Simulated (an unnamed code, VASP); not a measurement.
**BAs: VASP beside the unnamed code**

```
CELL_PARAMETERS angstrom
0.00000 2.38850 2.38850
2.38850 0.00000 2.38850
2.38850 2.38850 0.00000
ATOMIC_POSITIONS crystal
B 0.00000 0.00000 0.00000
As 0.75000 0.75000 0.75000
```

Alike in both runs: task single point; functional PBE; k mesh 2 × 2 × 2; occupations fermi-dirac, width 0.01 eV; no spin polarisation.

|  | VASP | unnamed code |
| --- | --- | --- |
| version | VASP 6.6.1 | unnamed code |
| potentials or method | VASP PAW PBE potentials, release 64 (B, As), cutoff 500 eV | plane waves, PAW |
| valence electrons in the cell | 8 | 18 |

|  | VASP | unnamed code | unnamed code less VASP |
| --- | --- | --- | --- |
| gap on the k mesh at the Fermi level (eV) | 1.28 | 1.30 | +0.016 |

The functional is the same, so the differences come from potentials, cutoffs and numerics. VASP's potentials hold 8 valence electrons a cell and the unnamed code's 18, so a difference there can come from the potentials and not from the codes.

The k mesh is coarse, so the values compare programs but aren't converged.
